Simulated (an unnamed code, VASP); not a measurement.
## O: VASP beside the unnamed code

The input INCAR:

```
SYSTEM = O
  ALGO = Normal
  EDIFF = 1E-6
  ENCUT = 520
  GGA = PE
  ISIF = 2
  ISMEAR = -1
  ISPIN = 2
  LASPH = .True.
  LCHARG = .False.
  LORBIT = 11
  LREAL = .False.
  LWAVE = .False.
  MAGMOM = 1 1
  NBANDS = 17
  NELM = 150
  PREC = Accurate
  SIGMA = 0.02
```

KPOINTS

```
k-points
0
Gamma
  8 8 8
  0 0 0
```

File POSCAR:

```
O
1.0
    1.7077983607      0.9859978433      3.8051945654
   -1.7077983607      0.9859978433      3.8051945654
    0.0000000000     -1.9719956866      3.8051945654
O
2
Direct
    0.9453852800      0.9453852800      0.9453852800
    0.0546147200      0.0546147200      0.0546147200
```

Input for the unnamed code:

```yaml
crystal:
  lattice:
    - [1.7077983607, 0.9859978433, 3.8051945654]
    - [-1.7077983607, 0.9859978433, 3.8051945654]
    - [0.0, -1.9719956866, 3.8051945654]
  atoms:
    - { symbol: O, position: [0.94538528, 0.94538528, 0.94538528], spin: 1.0 }
    - { symbol: O, position: [0.05461472, 0.05461472, 0.05461472], spin: 1.0 }
magnetization:
  spin_polarized: true
kpoints:
  mp_grid: { grid: [8, 8, 8] }
scf:
  occupations: { method: fermi_dirac, width: 0.02 }
hamiltonian:
  xc: pbe
  pseudopotentials: { kind: all_electron, lapw: { basis_error: 0.001 } }
output:
  forces: true
  stress: true
  eigenvalues: true
```

Change from the starting cell: volume scaled by 1.06.

Alike in both runs: task single point; functional PBE; k mesh 8 × 8 × 8; occupations fermi-dirac, width 0.02 eV; collinear spin.

|  | VASP | unnamed code |
| --- | --- | --- |
| version | VASP 6.6.1 | unnamed code |
| potentials or method | VASP PAW PBE potentials, release 64 (O), cutoff 520 eV | all-electron LAPW, scalar-relativistic |

The unnamed code gave:

| Item | Value |
| --- | --- |
| gap on the k mesh at the Fermi level (eV) | 1.41 |
| pressure (GPa) | -2.5 |
| traceless stress, the component that is largest in VASP (GPa) | -6.60 |
| rms of the force components (eV/Å) | 1.080 |
| net moment per atom (μB) | 1.00 |
| size of the moment on the site where the two differ most (μB) | 0.66 |

Problem. Estimate VASP's values.

Solution. gap on the k mesh at the Fermi level (eV): 1.41; pressure (GPa): -1.1; traceless stress, the component that is largest in VASP (GPa): -3.39; rms of the force components (eV/Å): 0.540; net moment per atom (μB): 1.00; size of the moment on the site where the two differ most (μB): 0.81.

Site moments also hang on the region over which each program counts them. Atom by atom the forces differ by 0.540 eV/Å (rms over components). The unnamed code ran all-electron here, and VASP with PAW potentials.

Noted on VASP's run: the standard files for N, O and F lose accuracy on very short bonds.
